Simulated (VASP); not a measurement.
Wanted: the native input for a VASP 6.6.1 run.

- Task: single point
- Functional: LDA
- Potentials or basis: VASP PAW LDA potentials, release 64 (W_sv, S)
- Cutoff: 500 eV
- k mesh: 8 × 8 × 1
- Occupations: methfessel-paxton, width 0.1 eV
- Spin: no spin polarisation
- Dipole correction: no
- Further INCAR settings: ALGO = Normal; EDIFF = 1e-06; NBANDS = 35

The structure of WS2 lies in POSCAR:

```
WS2
1.0
    3.1832085600      0.0000000000      0.0000000000
   -1.5916042800      2.7567394800      0.0000000000
    0.0000000000      0.0000000000     23.6687632500
W S
2 4
Direct
    0.3333333333      0.6666666667      0.6373175400
    0.6666666667      0.3333333333      0.3626824600
    0.3333333333      0.6666666667      0.2968161100
    0.6666666667      0.3333333333      0.5714418300
    0.3333333333      0.6666666667      0.4285581700
    0.6666666667      0.3333333333      0.7031838900
```

These files were run (other wordings do the same):

INCAR

```
SYSTEM = WS2
ALGO     = Normal         ! electronic algorithm
EDIFF    = 1E-6           ! SCF threshold, eV
ENCUT    = 500            ! plane-wave cutoff, eV
GGA      = CA             ! functional
GGA_COMPAT= .False.      
ISIF     = 2              ! what is computed and relaxed
ISMEAR   = 1              ! smearing method
LASPH    = .True.         ! aspherical terms in the spheres
LCHARG   = .False.        ! write CHGCAR
LREAL    = .False.        ! projectors in reciprocal space
LWAVE    = .False.        ! write WAVECAR
NBANDS   = 35             ! bands
NELM     = 120            ! most SCF steps
PREC     = Accurate       ! precision mode
SIGMA    = 0.1            ! smearing width, eV
```

KPOINTS

```
k-points
0
Gamma
  8 8 1
  0 0 0
```

Potentials or basis: VASP PAW LDA potentials, release 64 (W_sv, S).

Run with:

```console
$ cat potpaw_LDA.64/W_sv/POTCAR potpaw_LDA.64/S/POTCAR > POTCAR
$ mpirun -np 1 vasp_std > vasp.out
```

It gave:

```yaml
Largest_force: 0.347 eV/Å
Band_gap_on_the_k_mesh: 1.67 eV (least direct gap 2.21 eV)
```

Caveat: there is no dipole correction, which matters where the two faces differ; spin-orbit coupling is left out, which moves the levels of the heavy elements.

It took 80 s on 1 thread of Intel(R) Xeon(R) Processor (Emerald Rapids), on a shared host, peak memory 0.27 GiB.
